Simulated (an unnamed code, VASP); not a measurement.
## Two plane-wave programs on SiC

File INCAR:

```
SYSTEM = SiC
PREC     = Accurate       ! precision mode
ENCUT    = 520            ! plane-wave cutoff, eV
EDIFF    = 1E-6           ! SCF threshold, eV
ISMEAR   = 0              ! smearing method
SIGMA    = 0.05           ! smearing width, eV
LREAL    = .FALSE.        ! projectors in reciprocal space
LASPH    = .TRUE.         ! aspherical terms in the spheres
NELM     = 100            ! most SCF steps
ALGO     = Normal         ! electronic algorithm
ISIF     = 2              ! what is computed and relaxed
LWAVE    = .FALSE.        ! write WAVECAR
LCHARG   = .FALSE.        ! write CHGCAR
GGA      = CA             ! functional
NBANDS   = 16             ! bands
```

File KPOINTS:

```
Automatic mesh
0
G
  12 12 6
  0 0 0
```

The input POSCAR:

```
SiC
1.0
    3.0036848971      0.0000000000      0.0000000000
   -1.5018424486      2.6012674258      0.0000000000
    0.0000000000      0.0000000000      5.1930708186
Si C
2 2
Direct
    0.3333333333      0.6666666667      0.0046041256
    0.6666666667      0.3333333333      0.5046041256
    0.3333333333      0.6666666667      0.3803958744
    0.6666666667      0.3333333333      0.8803958744
```

Input for the unnamed code:

```yaml
crystal:
  lattice:
    - [3.0036848971, 0.0, 0.0]
    - [-1.5018424486, 2.6012674258, 0.0]
    - [0.0, 0.0, 5.1930708186]
  atoms:
    - { symbol: Si, position: [0.3333333333, 0.6666666667, 0.0046041256] }
    - { symbol: Si, position: [0.6666666667, 0.3333333333, 0.5046041256] }
    - { symbol: C, position: [0.3333333333, 0.6666666667, 0.3803958744] }
    - { symbol: C, position: [0.6666666667, 0.3333333333, 0.8803958744] }
basis:
  ecutwfc: 520.0
kpoints:
  mp_grid: { grid: [12, 12, 6] }
hamiltonian:
  xc: lda
  pseudopotentials: { kind: paw, paw: { folder: soft_1 } }
scf:
  occupations: { method: gaussian, width: 0.05 }
output:
  forces: true
  stress: true
  eigenvalues: true
  write_density: true
  write_potential: true
  elf: true
  volumetric_format: npy
```

Alike in both runs: task single point; functional LDA; k mesh 12 × 12 × 6; occupations gaussian, width 0.05 eV; no spin polarisation.

|  | VASP | unnamed code |
| --- | --- | --- |
| version | VASP 6.6.1 | unnamed code |
| potentials or method | VASP PAW LDA potentials, release 64 (Si, C), cutoff 520 eV | scalar-relativistic, plane waves, PAW |
| valence electrons in the cell | 16 | 16 |

The unnamed code gave:

* gap on the k mesh at the Fermi level (eV): 1.93
* least direct gap on the mesh (eV): 4.39
* pressure (GPa): 1.0
* traceless stress, the component that is largest in VASP (GPa): -19.26
* rms of the force components (eV/Å): 0.233

Q: What did VASP give for the same quantities?

A: gap on the k mesh at the Fermi level (eV): 1.91; least direct gap on the mesh (eV): 4.37; pressure (GPa): 1.4; traceless stress, the component that is largest in VASP (GPa): -19.35; rms of the force components (eV/Å): 0.235.

LDA's correlation is that of Perdew and Zunger in VASP and of Perdew and Wang (1992) in the unnamed code. Atom by atom the forces differ by 0.002 eV/Å (rms over components).

Time and hardware:

- unnamed code: 12 s of wall time on 1 thread of an Arm Neoverse N1, started by `dft run input.yaml --threads 1 --pin off --max-ram 2048MiB --backend cpu --events-out ev --progress --plain --runs-dir out`.

Each run was timed once on a shared host, so it is rough. A run may also have computed things that aren't shown. The unnamed code was a development build. These times show the scale of the cost.
